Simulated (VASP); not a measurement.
Here is a VASP 6.6.1 calculation.

INCAR

```
SYSTEM = AlPt
ALGO = Normal
EDIFF = 1E-6
ENCUT = 500
GGA = CA
GGA_COMPAT = .False.
ISIF = 2
ISMEAR = -1
LASPH = .True.
LCHARG = .True.
LELF = .True.
LREAL = .False.
LVHAR = .True.
LWAVE = .False.
NBANDS = 36
NELM = 120
PREC = Accurate
SIGMA = 0.0816
```

Contents of KPOINTS:

```
k-points
0
Gamma
  6 6 6
  0 0 0
```

File POSCAR:

```
AlPt
1.0
   -3.0915460000      3.0915460000      3.0915460000
    3.0915460000     -3.0915460000      3.0915460000
    3.0915460000      3.0915460000     -3.0915460000
Al Pt
4 4
Direct
    0.0000000000      0.0000000000      0.0000000000
    0.5000000000      0.5000000000      0.0000000000
    0.5000000000      0.0000000000      0.5000000000
    0.0000000000      0.5000000000      0.5000000000
    0.5000000000      0.0000000000      0.0000000000
    0.0000000000      0.5000000000      0.0000000000
    0.0000000000      0.0000000000      0.5000000000
    0.5000000000      0.5000000000      0.5000000000
```

Potentials or basis: VASP PAW LDA potentials, release 64 (Al, Pt).

The run is started by

```bash
$ cat potpaw_LDA.64/Al/POTCAR potpaw_LDA.64/Pt/POTCAR > POTCAR
$ mpirun -np 1 vasp_std > vasp.out
```

Question: What does it give for the pressure?

Answer: -9.3 GPa.

Question: Estimate the band gap on the k mesh.

Answer: Zero (bands 26 and 27 overlap by 2.82 eV).

Caveat: the cell stands under tension; spin-orbit coupling is left out, which moves the levels of the heavy elements.

Time and hardware: the LDA single point behind this (8 atoms in its input) took 92 s of wall time on one MPI rank of Intel Xeon (Emerald Rapids). The host was shared with other jobs.
